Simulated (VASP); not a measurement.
# LiH in VASP: further runs

Runs on LiH. Level: PBEsol. Tasks: single point.

Program: VASP 6.6.1. These are calculated values, not measurements. Logs are shortened: lines on timing, memory, paths and dates and some standing lists are left out, and cuts for length are marked.

## (1) The cell of the first run

The cell holds a slab with vacuum, 16 atoms: a = 2.814 Å, b = 2.814 Å, c = 26.930 Å, α = 90.00°, β = 90.00°, γ = 90.00°.

## (2) Single point, PBEsol, collinear spin

Input file INCAR:

```
SYSTEM = LiH
PREC = Accurate
ENCUT = 650
EDIFF = 1E-6
ISMEAR = -1
SIGMA = 0.05
LREAL = .False.
LASPH = .True.
NELM = 200
ALGO = Normal
ISIF = 2
LWAVE = .False.
LCHARG = .False.
ISPIN = 2
MAGMOM = 0.5 0.5 0.5 0.5 0.5 0.5 0.5 0.5 0.5 0.5 0.5 0.5 0.5 0.5 0.5 0.5
LORBIT = 11
GGA = PS
NBANDS = 34
GGA_COMPAT = .False.
NELMDL = -8
```

Input file KPOINTS:

```
regular mesh
0
Gamma
  4 4 1
  0 0 0
```

Input file POSCAR:

```
LiH
1.0
    1.9899850000      1.9899850000      0.0000000000
   -1.9899850000      1.9899850000      0.0000000000
    0.0000000000      0.0000000000     26.9298920000
H Li
8 8
Direct
    0.5056470000      0.4993470000      0.2424570000
    0.4870500000      0.4953400000      0.3909010000
    0.5058110000      0.5023000000      0.5368750000
    0.4963790000      0.4937400000      0.6844890000
    0.9912310000      0.9960020000      0.3156480000
    0.0021630000      0.0058290000      0.4633470000
    0.0084250000      0.0018750000      0.6103400000
    0.9940130000      0.0084170000      0.7591080000
    0.0079810000      0.9981330000      0.2408560000
    0.9926750000      0.9916850000      0.3893830000
    0.9997010000      0.9914290000      0.5373150000
    0.9868290000      0.9995000000      0.6839070000
    0.5034540000      0.5093070000      0.3155920000
    0.4872480000      0.4870360000      0.4626400000
    0.4956220000      0.5007420000      0.6102930000
    0.5018730000      0.5181680000      0.7590720000
```

Potentials or basis: VASP PAW PBE potentials, release 64 (H, Li_sv).

Launch:

```sh
> cat potpaw_PBE.64/H/POTCAR potpaw_PBE.64/Li_sv/POTCAR > POTCAR
> mpirun -np 1 vasp_std > vasp.out
```

OUTCAR:

```text
SYSTEM = LiH
   PREC = Accurate
   ENCUT = 650
   EDIFF = 1E-6
   ISMEAR = -1
   LREAL = .False.
   LASPH = .True.
   NELM = 200
   ISIF = 2
   ISPIN = 2
   LORBIT = 11
   GGA = PS
   NELMDL = -8

 ion  position               nearest neighbor table
   1  0.506  0.499  0.242-
   2  0.487  0.495  0.391-
   3  0.506  0.502  0.537-
   4  0.496  0.494  0.684-
   5  0.991  0.996  0.316-
   6  0.002  0.006  0.463-
[... 8 lines left out ...]
  15  0.496  0.501  0.610-
  16  0.502  0.518  0.759-

  LATTYP: Found a simple tetragonal cell.
 ALAT       =     2.8142637759
 C/A-ratio  =     9.5690717517

  Lattice vectors:

 A1 = (   1.9899850000,   1.9899850000,   0.0000000000)
 A2 = (  -1.9899850000,   1.9899850000,   0.0000000000)
 A3 = (   0.0000000000,   0.0000000000,  26.9298920000)

Analysis of symmetry for initial positions (statically):
=====================================================================
 Subroutine PRICEL returns:
 Original cell was already a primitive cell.

 Routine SETGRP: Setting up the symmetry group for a
 simple tetragonal supercell.

 Subroutine GETGRP returns: Found  1 space group operations
 (whereof  1 operations were pure point group operations)
 out of a pool of 16 trial point group operations.

The static configuration has the point symmetry C_1 .

Analysis of symmetry for dynamics (positions and initial velocities):
=====================================================================
 Subroutine PRICEL returns:
 Original cell was already a primitive cell.

 Routine SETGRP: Setting up the symmetry group for a
 simple tetragonal supercell.

 Subroutine GETGRP returns: Found  1 space group operations
 (whereof  1 operations were pure point group operations)
 out of a pool of 16 trial point group operations.

The dynamic configuration has the point symmetry C_1 .

Analysis of structural, dynamic, and magnetic symmetry:
=====================================================================
 Subroutine PRICEL returns:
 Original cell was already a primitive cell.

 Routine SETGRP: Setting up the symmetry group for a
 simple tetragonal supercell.

 Subroutine GETGRP returns: Found  1 space group operations
 (whereof  1 operations were pure point group operations)
 out of a pool of 16 trial point group operations.

The overall configuration has the point symmetry C_1 .

 Subroutine INISYM returns: Found  1 space group operations
 (whereof  1 operations are pure point group operations),
 and found     1 'primitive' translations

----------------------------------------------------------------------------------------

                                     Primitive cell

  volume of cell :     213.2869

  direct lattice vectors                    reciprocal lattice vectors
     1.989985000  1.989985000  0.000000000     0.251258175  0.251258175  0.000000000
    -1.989985000  1.989985000  0.000000000    -0.251258175  0.251258175  0.000000000
     0.000000000  0.000000000 26.929892000     0.000000000  0.000000000  0.037133457

  length of vectors
     2.814263776  2.814263776 26.929892000     0.355332719  0.355332719  0.037133457

  position of ions in fractional coordinates (direct lattice)
     0.505647000  0.499347000  0.242457000
     0.487050000  0.495340000  0.390901000
     0.505811000  0.502300000  0.536875000
     0.496379000  0.493740000  0.684489000
     0.991231000  0.996002000  0.315648000
     0.002163000  0.005829000  0.463347000
[... 8 lines left out ...]
     0.495622000  0.500742000  0.610293000
     0.501873000  0.518168000  0.759072000

  ion indices of the primitive-cell ions
   primitive index   ion index
                 1           1
                 2           2
                 3           3
                 4           4
                 5           5
                 6           6
[... 8 lines left out ...]
                15          15
                16          16

----------------------------------------------------------------------------------------

 KPOINTS: regular mesh

Automatic generation of k-mesh.
 Grid dimensions read from file:
 generate k-points for:    4    4    1

 Generating k-lattice:

  Cartesian coordinates                     Fractional coordinates (reciprocal lattice)
     0.062814544  0.062814544  0.000000000     0.250000000  0.000000000  0.000000000
    -0.062814544  0.062814544  0.000000000     0.000000000  0.250000000  0.000000000
     0.000000000  0.000000000  0.037133457     0.000000000  0.000000000  1.000000000

  Length of vectors
     0.088833180  0.088833180  0.037133457

  Shift w.r.t. Gamma in fractional coordinates (k-lattice)
     0.000000000  0.000000000  0.000000000

 Subroutine IBZKPT returns following result:
 ===========================================

 Found     10 irreducible k-points:

 Following reciprocal coordinates:
            Coordinates               Weight
  0.000000  0.000000  0.000000      1.000000
  0.250000  0.000000  0.000000      2.000000
  0.000000  0.250000  0.000000      2.000000
  0.500000  0.000000  0.000000      1.000000
  0.000000  0.500000  0.000000      1.000000
  0.250000  0.250000  0.000000      2.000000
 -0.250000  0.250000  0.000000      2.000000
  0.500000  0.250000  0.000000      2.000000
 -0.250000  0.500000  0.000000      2.000000
  0.500000  0.500000  0.000000      1.000000
   k-points           NKPTS =     10   k-points in BZ     NKDIM =     10   number of bands    NBANDS=     34
   number of dos      NEDOS =    301   number of ions     NIONS =     16
   total plane-waves  NPLWV = 129024
   dimension x,y,z NGX =    24 NGY =   24 NGZ =  224
   dimension x,y,z NGXF=    48 NGYF=   48 NGZF=  448
   ions per type =               8   8
   NGX,Y,Z   is equivalent  to a cutoff of  14.18, 14.18, 13.83 a.u.
   NGXF,Y,Z  is equivalent  to a cutoff of  28.35, 28.35, 27.66 a.u.
 SYSTEM =  LiH
   PREC   = accura    normal or accurate (medium, high low for compatibility)
   ISTART =      0    job   : 0-new  1-cont  2-samecut
   ICHARG =      2    charge: 1-file 2-atom 10-const
   ISPIN  =      2    spin polarized calculation?
   LNONCOLLINEAR =      F non collinear calculations
   LSORBIT =      F    spin-orbit coupling
   LASPH  =      T    aspherical Exc in radial PAW
   ENCUT  =  650.0 eV  47.77 Ry    6.91 a.u.   5.85  5.85 55.98*2*pi/ulx,y,z
   NELM   =    200;   NELMIN=  2; NELMDL= -8     # of ELM steps
   EDIFF  = 0.1E-05   stopping-criterion for ELM
   LREAL  =      F    real-space projection
   EDIFFG = 0.1E-04   stopping-criterion for IOM
   NSW    =      0    number of steps for IOM
   IBRION =     -1    ionic relax: 0-MD 1-quasi-New 2-CG
   NFREE  =      0    steps in history (QN), initial steepest desc. (CG)
   ISIF   =      2    stress and relaxation
   ISYM   =      2    0-nonsym 1-usesym 2-fastsym
   POTIM  = 0.5000    time-step for ionic-motion
   TEBEG  =    0.0;   TEEND  =   0.0 temperature during run
   PSTRESS=    0.0 pullay stress
   NELECT =      32.0000    total number of electrons
   NUPDOWN=      -1.0000    fix difference up-down
   EMIN   =  10.00;   EMAX   =-10.00  energy-range for DOS
   EFERMI =   0.00;   METHOD = LEGACY
   ISMEAR =    -1;   SIGMA  =   0.05  broadening in eV -4-tet -1-fermi 0-gaus
   EFERMI_NEDOS =   21; number of points for ismear=-14 and -15
   IALGO  =     38    algorithm
   IMIX   =      4    mixing-type and parameters
     AMIX     =   0.40;   BMIX     =  1.00
     AMIX_MAG =   1.60;   BMIX_MAG =  1.00
  volume/ion in A,a.u.               =      13.33        89.96
  Fermi-wavevector in a.u.,A,eV,Ry     =   0.869902  1.643875 10.295918  0.756729
  Thomas-Fermi vector in A             =   1.988790
   LORBIT       =     11    0 simple, 1 ext, 2 COOP (PROOUT), +10 PAW based schemes
   GGA     = PS    functional components
   LHFCALC =     F    Hartree Fock is set to
   AEXX    =    0.0000 exact exchange contribution
   IVDW    =     0    specifies the selected vdW correction
   LEPSILON=     F    determine dielectric tensor
   LRPA    =     F    only Hartree local field effects (RPA)
 spin polarized calculation
  energy-cutoff  :      650.00
  volume of cell :      213.29
 maximum number of plane-waves:      8096
   NGX = 11   NGY = 11   NGZ =111

 number of electron      32.0000006 magnetization       0.0000109

 number of electron      32.0000006 magnetization      -0.0000197

 Free energy of the ion-electron system (eV)
  ---------------------------------------------------
  ext. energy  EPLUGINS =         0.00000000
  ---------------------------------------------------
  free energy    TOTEN  =       -48.48098135 eV

  energy without entropy =      -48.48098135  energy(sigma->0) =      -48.48098135

 E-fermi :  -0.0779     XC(G=0):  -5.6041

 val. band max:       -1.0269012847   @ k =   0.5000   0.5000   0.0000
 cond. band min:       0.8740264344   @ k =   0.0000   0.0000   0.0000
 fundamental gap:      1.9009277191
 Fermi energy:        -0.0778637227

 spin component 1

 k-point     1 :       0.0000    0.0000    0.0000
  band No.  band energies     occupation
      1     -45.6903      1.00000
      2     -45.3655      1.00000
      3     -45.2480      1.00000
      4     -45.2130      1.00000
      5     -45.1477      1.00000
      6     -45.1160      1.00000
[... 20 lines left out ...]
     27       9.3307      0.00000
     28       9.6746      0.00000
[... 249 lines left out ...]
 k-point    10 :       0.5000    0.5000    0.0000
  band No.  band energies     occupation
      1     -45.6559      1.00000
      2     -45.3309      1.00000
      3     -45.1966      1.00000
      4     -45.1920      1.00000
      5     -45.0976      1.00000
      6     -45.0773      1.00000
[... 20 lines left out ...]
     27       5.3778      0.00000
     28       5.3805      0.00000
 Fermi energy:        -0.0778637227

 spin component 2

 k-point     1 :       0.0000    0.0000    0.0000
  band No.  band energies     occupation
      1     -45.6903      1.00000
      2     -45.3655      1.00000
      3     -45.2480      1.00000
      4     -45.2130      1.00000
      5     -45.1477      1.00000
      6     -45.1160      1.00000
[... 20 lines left out ...]
     27       9.3306      0.00000
     28       9.6743      0.00000
[... 249 lines left out ...]
 k-point    10 :       0.5000    0.5000    0.0000
  band No.  band energies     occupation
      1     -45.6559      1.00000
      2     -45.3309      1.00000
      3     -45.1966      1.00000
      4     -45.1920      1.00000
      5     -45.0976      1.00000
      6     -45.0773      1.00000
[... 20 lines left out ...]
     27       5.3778      0.00000
     28       5.3805      0.00000
 [bands above 28 left out]

------------------------ aborting loop because EDIFF is reached ----------------------------------------

  FORCE on cell =-STRESS in cart. coord.  units (eV):
  Direction    XX          YY          ZZ          XY          YZ          ZX
  --------------------------------------------------------------------------------------
  -------------------------------------------------------------------------------------
  Total       -0.4898829     -0.3990687     -0.5267295      0.0006971     -0.0243489      0.1109144
  in kB       -3.6799226     -2.9977405     -3.9567084      0.0052362     -0.1829051      0.8331714
  external PRESSURE =      -3.5447905 kB  Pullay stress =       0.0000000 kB

 VOLUME and BASIS-vectors are now :
 -----------------------------------------------------------------------------
  energy-cutoff  :      650.00
  volume of cell :      213.29
      direct lattice vectors                 reciprocal lattice vectors
     1.989985000  1.989985000  0.000000000     0.251258175  0.251258175  0.000000000
    -1.989985000  1.989985000  0.000000000    -0.251258175  0.251258175  0.000000000
     0.000000000  0.000000000 26.929892000     0.000000000  0.000000000  0.037133457

 POSITION                                       TOTAL-FORCE (eV/Angst)
 -----------------------------------------------------------------------------------
      0.01254      1.99992      6.52934        -0.003964     -0.006730     -0.171152
     -0.01650      1.95494     10.52692         0.024130      0.031103     -0.167368
      0.00699      2.00613     14.45799         0.000677     -0.043425      0.015468
      0.00525      1.97032     18.43321        -0.043017      0.026562      0.023591
     -0.00949      3.95456      8.50037         0.010855      0.058286     -0.054153
     -0.00730      0.01590     12.47788         0.013096     -0.085155     -0.030275
[... 8 lines left out ...]
     -0.01019      1.98275     16.43512         0.029235      0.012030      0.022066
     -0.03243      2.02987     20.44173         0.014566     -0.074947     -0.183788
 -----------------------------------------------------------------------------------
    total drift:                               -0.000203      0.000083      0.000996

  FREE ENERGIE OF THE ION-ELECTRON SYSTEM (eV)
  ---------------------------------------------------
  free  energy   TOTEN  =       -48.4809813505 eV

  energy  without entropy=      -48.4809813491  energy(sigma->0) =      -48.48098135

 total charge

# of ion       s       p       d       tot
------------------------------------------
    1        0.527   0.001   0.000   0.529
    2        0.535   0.002   0.000   0.536
    3        0.534   0.002   0.000   0.536
    4        0.532   0.002   0.000   0.534
    5        0.533   0.002   0.000   0.534
    6        0.534   0.002   0.000   0.536
[... 8 lines left out ...]
   15        2.023   0.071   0.000   2.094
   16        2.019   0.061   0.000   2.080
--------------------------------------------------
tot         20.434   0.556   0.000  20.990

 magnetization (x)

# of ion       s       p       d       tot
------------------------------------------
    1        0.000  -0.000   0.000   0.000
    2        0.000   0.000   0.000   0.000
    3       -0.000  -0.000   0.000  -0.000
    4        0.000   0.000   0.000   0.000
    5        0.000   0.000   0.000   0.000
    6        0.000  -0.000   0.000   0.000
[... 8 lines left out ...]
   15       -0.000   0.000   0.000   0.000
   16        0.000   0.000   0.000   0.000
--------------------------------------------------
tot          0.000   0.000   0.000   0.000
```

Wall time 6.5 min (1 thread of Intel Xeon Platinum 8259CL at 2.50GHz (Skylake/Cascade Lake), shared host); peak memory 0.49 GiB.

What came out:

```
Free energy                                           : -48.4810 eV
Largest force                                         : 0.255 eV/Å
Band gap on the k mesh                                : 1.90 eV (least direct gap 2.37 eV)
Net moment                                            : 0.00 μB per cell
Valence electrons inside the program's atomic spheres : H 0.53, 0.54 (each value once); Li 2.08, 2.09, 2.10 (each value once)
```

Forces on the atoms (eV/Å):
```
H   -0.004 -0.007 -0.171
H    0.024  0.031 -0.167
H    0.001 -0.043  0.015
H   -0.043  0.027  0.024
H    0.011  0.058 -0.054
H    0.013 -0.085 -0.030
H   -0.030 -0.049  0.023
H    0.007  0.024  0.055
Li  -0.026 -0.005  0.253
Li  -0.024  0.021  0.074
Li  -0.030  0.031 -0.068
Li   0.035  0.054  0.102
Li   0.023 -0.085  0.002
Li  -0.001  0.092  0.105
Li   0.029  0.012  0.022
Li   0.015 -0.075 -0.184
```

Caveat: the k points lie up to 0.56 Å⁻¹ apart; there is no dipole correction, which matters where the two faces differ; the PAW data sets were made with another functional, which shifts forces and pressure a little.

## (3) Single point, PBEsol, collinear spin

Input file INCAR:

```
SYSTEM = LiH
PREC = Accurate
ENCUT = 650
EDIFF = 1E-6
ISMEAR = -1
SIGMA = 0.05
LREAL = .FALSE.
LASPH = .TRUE.
NELM = 200
ALGO = Normal
ISIF = 2
LWAVE = .FALSE.
LCHARG = .FALSE.
ISPIN = 2
MAGMOM = 0.25 0.25 0.25 0.25 0.25 0.25 0.25 0.25 0.25 0.25 0.25 0.25 0.25 0.25 0.25 0.25
LORBIT = 11
GGA = PS
NBANDS = 34
GGA_COMPAT = .FALSE.
NELMDL = -8
```

Input file KPOINTS:

```
Automatic mesh
0
G
  4 4 1
  0 0 0
```

POSCAR is that of step 2.

Potentials or basis: VASP PAW PBE potentials, release 64 (H, Li_sv).

Launch:

```sh
> cat potpaw_PBE.64/H/POTCAR potpaw_PBE.64/Li_sv/POTCAR > POTCAR
> mpirun -np 1 vasp_std > vasp.out
```

Wall time 11 min (1 thread of Intel Xeon Platinum 8259CL at 2.50GHz (Skylake/Cascade Lake), shared host); peak memory 0.49 GiB.

Results (log left out):

| Item | Value |
| --- | --- |
| Free energy | -48.4810 eV |
| Largest force | 0.255 eV/Å |
| Band gap on the k mesh | 1.90 eV (least direct gap 2.37 eV) |
| Net moment | 0.00 μB per cell |
| Valence electrons inside the program's atomic spheres | H 0.53, 0.54 (each value once); Li 2.08, 2.09, 2.10 (each value once) |

Forces on the atoms (eV/Å):
```
H   -0.004 -0.007 -0.171
H    0.024  0.031 -0.167
H    0.001 -0.043  0.015
H   -0.043  0.027  0.024
H    0.011  0.058 -0.054
H    0.013 -0.085 -0.030
H   -0.030 -0.049  0.023
H    0.007  0.024  0.055
Li  -0.026 -0.005  0.253
Li  -0.024  0.021  0.074
Li  -0.030  0.031 -0.068
Li   0.035  0.054  0.102
Li   0.023 -0.085  0.002
Li  -0.001  0.092  0.104
Li   0.029  0.012  0.022
Li   0.015 -0.075 -0.184
```

Levels at points of the mesh, in eV from the valence-band top:
Spin up:
```tsv
k point	band 14	band 15	band 16	band 17	band 18	band 19
(0.00, 0.00, 0.00)	-3.08	-2.10	-1.02	1.90	2.41	3.37
(0.50, 0.00, 0.00)	-3.14	-3.03	-2.70	4.23	4.39	4.64
(0.00, 0.50, 0.00)	-3.15	-3.03	-2.69	4.23	4.39	4.64
(0.50, 0.50, 0.00)	-0.45	-0.34	0.00	2.37	2.38	2.73
```
Spin down:
```
           k point  band 12  band 13  band 14  band 15  band 16  band 17  band 18  band 19  band 20  band 21
(0.00, 0.00, 0.00)    -4.76    -3.99    -3.08    -2.10    -1.02     1.90     2.41     3.38     4.34     4.49
(0.50, 0.00, 0.00)    -3.25    -3.20    -3.14    -3.03    -2.70     4.23     4.39     4.64     4.69     5.21
(0.00, 0.50, 0.00)    -3.23    -3.22    -3.15    -3.03    -2.69     4.23     4.39     4.64     4.68     5.22
(0.50, 0.50, 0.00)    -0.58    -0.51    -0.45    -0.34     0.00     2.37     2.38     2.73     2.74     3.37
```

Caveat: the k points lie up to 0.56 Å⁻¹ apart; there is no dipole correction, which matters where the two faces differ; the PAW data sets were made with another functional, which shifts forces and pressure a little.
